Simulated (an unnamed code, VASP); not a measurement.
## H in VASP and in the unnamed code

Contents of INCAR:

```
  PREC = Accurate
  ENCUT = 910
  EDIFF = 1E-7
  ISMEAR = -1
  SIGMA = 0.05
  LREAL = False
  LASPH = True
  NELM = 120
  ALGO = Normal
  ISIF = 3
  LWAVE = False
  LCHARG = False
  GGA = PE
  IBRION = 2
  NSW = 60
  EDIFFG = -0.01
  GGA_COMPAT = False
  NELMIN = 4
```

KPOINTS

```
regular mesh
0
Gamma
  11 11 11
```

POSCAR

```
H
1.0
   -1.6915344700      1.6915344700      2.0584739900
    1.6915344700     -1.6915344700      2.0584739900
    1.6915344700      1.6915344700     -2.0584739900
H
2
Direct
    0.0901377100      0.0901377100      0.0000000000
    0.9098622900      0.9098622900      0.0000000000
```

The input input.yaml:

```yaml
crystal:
  lattice:
    - [-1.69153447, 1.69153447, 2.05847399]
    - [1.69153447, -1.69153447, 2.05847399]
    - [1.69153447, 1.69153447, -2.05847399]
  atoms:
    - { symbol: H, position: [0.09013771, 0.09013771, 0.0] }
    - { symbol: H, position: [0.90986229, 0.90986229, 0.0] }
hamiltonian:
  xc: pbe
  pseudopotentials: { kind: paw }
kpoints:
  mp_grid: { grid: [11, 11, 11] }
scf:
  occupations: { method: fermi_dirac, width: 0.05 }
output:
  forces: true
  stress: true
  eigenvalues: true
  write_density: true
  write_potential: true
  elf: true
  volumetric_format: npy
relax:
  f_tol: 0.01
  max_steps: 40
  cell: { stress_tol: 0.05 }
```

Alike in both runs: task relaxation of cell and atoms; functional PBE; k mesh 11 × 11 × 11; occupations fermi-dirac, width 0.05 eV; no spin polarisation.

|  | VASP | unnamed code |
| --- | --- | --- |
| version | VASP 6.6.1 | unnamed code |
| potentials or method | VASP PAW PBE potentials, release 64 (H_h) | unnamed-code PAW |
| plane-wave cutoff (eV) | 910 | 420 |
| valence electrons in the cell | 2 | 2 |

```tsv
	VASP	unnamed code	unnamed code less VASP
gap on the k mesh at the Fermi level, each at its own relaxed structure (eV)	9.13	9.34	+0.207
relaxed volume (Å³/atom)	13.15	15.74	+2.584
relaxed cell length with the largest relative difference (Å)	3.277	3.480	+0.2026
```

One of these differences is far larger than is usual between the two programs; its cause wasn't traced.

Noted on the unnamed code's run: the volume moved by over 15 %; odd divisions of the mesh miss points on the zone boundary, where band edges often lie, so the gap on the mesh can be too wide; the plane-wave basis is chosen anew once the cell has moved, so the energies of steps on either side of that aren't comparable.

Cost of the runs:

- unnamed code: 8.2 s of wall time on 2 threads of an Arm Neoverse V2, started by `dft run input.yaml --threads 2 --pin off --max-ram 5632MiB --backend cpu --events-out ev --progress --plain --runs-dir out`.

Each time is that of a single run on a shared host, so it is rough. The unnamed code's time covers its whole relaxation, of 15 steps. The unnamed code was a development build. These times show the scale of the cost.
